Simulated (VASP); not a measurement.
# ZrN (Fm-3m) in VASP: a series of runs, part 2 of 2

VASP 6.6.1. The steps go on from the part before.

### 3 Single point, PBE, collinear spin (12.86 Å³/atom)

Input file INCAR:

```
PREC = Accurate ; ENCUT = 600
EDIFF = 1E-6 ; ISMEAR = 0
SIGMA = 0.15 ; LREAL = False
LASPH = True ; NELM = 200
ALGO = Normal ; ISIF = 2
LWAVE = False ; LCHARG = False
ISPIN = 2 ; MAGMOM = 0.2 0
LORBIT = 11 ; NUPDOWN = 0.2
LMAXMIX = 4 ; GGA = PE
NBANDS = 20 ; GGA_COMPAT = False
```

Input file KPOINTS:

```
regular mesh
0
Gamma
  18 18 18
```

Input file POSCAR:

```
ZrN
1.0
    0.0000000000      2.3425598402      2.3425598402
    2.3425598402      0.0000000000      2.3425598402
    2.3425598402      2.3425598402      0.0000000000
Zr N
1 1
Direct
    0.0000000000      0.0000000000      0.0000000000
    0.5000000000      0.5000000000      0.5000000000
```

Potentials or basis: VASP PAW PBE potentials, release 64 (Zr_sv, N).

On the command line:

```sh
$ cat potpaw_PBE.64/Zr_sv/POTCAR potpaw_PBE.64/N/POTCAR > POTCAR
$ mpirun -np 1 vasp_std > vasp.out
```

OUTCAR:

```text
PREC = Accurate
   ENCUT = 600
   EDIFF = 1E-6
   ISMEAR = 0
   LREAL = False
   LASPH = True
   NELM = 200
   ISIF = 2
   ISPIN = 2
   LORBIT = 11
   NUPDOWN = 0.2
   GGA = PE

 ion  position               nearest neighbor table
   1  0.000  0.000  0.000-   2 2.34   2 2.34   2 2.34   2 2.34   2 2.34   2 2.34
   2  0.500  0.500  0.500-   1 2.34   1 2.34   1 2.34   1 2.34   1 2.34   1 2.34

  LATTYP: Found a face centered cubic cell.
 ALAT       =     4.6851196804

  Lattice vectors:

 A1 = (   0.0000000000,   2.3425598402,   2.3425598402)
 A2 = (   2.3425598402,   0.0000000000,   2.3425598402)
 A3 = (   2.3425598402,   2.3425598402,   0.0000000000)

Analysis of symmetry for initial positions (statically):
=====================================================================
 Subroutine PRICEL returns:
 Original cell was already a primitive cell.

 Routine SETGRP: Setting up the symmetry group for a
 face centered cubic supercell.

 Subroutine GETGRP returns: Found 48 space group operations
 (whereof 48 operations were pure point group operations)
 out of a pool of 48 trial point group operations.

The static configuration has the point symmetry O_h .

Analysis of symmetry for dynamics (positions and initial velocities):
=====================================================================
 Subroutine PRICEL returns:
 Original cell was already a primitive cell.

 Routine SETGRP: Setting up the symmetry group for a
 face centered cubic supercell.

 Subroutine GETGRP returns: Found 48 space group operations
 (whereof 48 operations were pure point group operations)
 out of a pool of 48 trial point group operations.

The dynamic configuration has the point symmetry O_h .

Analysis of structural, dynamic, and magnetic symmetry:
=====================================================================
 Subroutine PRICEL returns:
 Original cell was already a primitive cell.

[... 149 lines left out ...]
  ext. energy  EPLUGINS =         0.00000000
  ---------------------------------------------------
  free energy    TOTEN  =       -20.29759563 eV

  energy without entropy =      -20.29021023  energy(sigma->0) =      -20.29390293

 E-fermi :  10.9459     XC(G=0): -12.1660

 val. band max:       11.3398681870   @ k =  -0.4444   0.2778   0.1111
 cond. band min:      10.9497640420   @ k =   0.5000   0.2778   0.1111
 fundamental gap:     -0.3901041450
 Fermi energy:        11.3475352702

 spin component 1

 k-point     1 :       0.0000    0.0000    0.0000
  band No.  band energies     occupation
      1     -38.6588      1.00000
      2     -16.3437      1.00000
      3     -16.3437      1.00000
      4     -16.3437      1.00000
      5      -4.8632      1.00000
      6       8.5673      1.00000
[... 541 lines left out ...]
     19      33.3623      0.00000
     20      34.5003      0.00000

 [... further k-points ...]

 spin component 2

 k-point     1 :       0.0000    0.0000    0.0000
  band No.  band energies     occupation
      1     -38.5846      1.00000
      2     -16.2565      1.00000
      3     -16.2565      1.00000
      4     -16.2565      1.00000
      5      -4.8116      1.00000
      6       8.6041      1.00000
[... 541 lines left out ...]
     19      33.4493      0.00000
     20      34.5818      0.00000

 [... further k-points ...]

------------------------ aborting loop because EDIFF is reached ----------------------------------------

  FORCE on cell =-STRESS in cart. coord.  units (eV):
  Direction    XX          YY          ZZ          XY          YZ          ZX
  --------------------------------------------------------------------------------------
  -------------------------------------------------------------------------------------
  Total       -2.0113847     -2.0113847     -2.0113847     -0.0000000     -0.0000000      0.0000000
  in kB     -125.3440254   -125.3440254   -125.3440254     -0.0000000     -0.0000000      0.0000000
  external PRESSURE =    -125.3440254 kB  Pullay stress =       0.0000000 kB

 VOLUME and BASIS-vectors are now :
 -----------------------------------------------------------------------------
  energy-cutoff  :      600.00
  volume of cell :       25.71
      direct lattice vectors                 reciprocal lattice vectors
     0.000000000  2.342559840  2.342559840    -0.213441719  0.213441719  0.213441719
     2.342559840  0.000000000  2.342559840     0.213441719 -0.213441719  0.213441719
     2.342559840  2.342559840  0.000000000     0.213441719  0.213441719 -0.213441719

 POSITION                                       TOTAL-FORCE (eV/Angst)
 -----------------------------------------------------------------------------------
      0.00000      0.00000      0.00000         0.000000     -0.000000      0.000000
      2.34256      2.34256      2.34256        -0.000000      0.000000     -0.000000
 -----------------------------------------------------------------------------------
    total drift:                                0.000000      0.000000      0.000000

  FREE ENERGIE OF THE ION-ELECTRON SYSTEM (eV)
  ---------------------------------------------------
  free  energy   TOTEN  =       -20.2975956285 eV

  energy  without entropy=      -20.2902102302  energy(sigma->0) =      -20.29390293

 total charge

# of ion       s       p       d       tot
------------------------------------------
    1        2.149   6.014   1.595   9.758
    2        1.235   2.426   0.000   3.661
--------------------------------------------------
tot          3.385   8.439   1.595  13.419

 magnetization (x)

# of ion       s       p       d       tot
------------------------------------------
    1        0.002   0.001   0.115   0.118
    2        0.000   0.015   0.000   0.016
--------------------------------------------------
tot          0.002   0.016   0.115   0.133
```

It took 4.4 min on 1 thread of Oxide Virtual Turin-like, shared host; peak memory 0.28 GiB.

Results:

| Quantity | Value |
| --- | --- |
| Free energy | -20.2976 eV |
| Pressure | -12.5 GPa |
| Net moment | 0.20 μB per cell |
| Site moments | Zr +0.12; N +0.02 μB |
| Valence electrons inside the program's atomic spheres | Zr 9.76; N 3.66 |

Caveat: the cell stands under tension; the total moment is fixed, so each spin has its own Fermi level and the state may be an excited one.
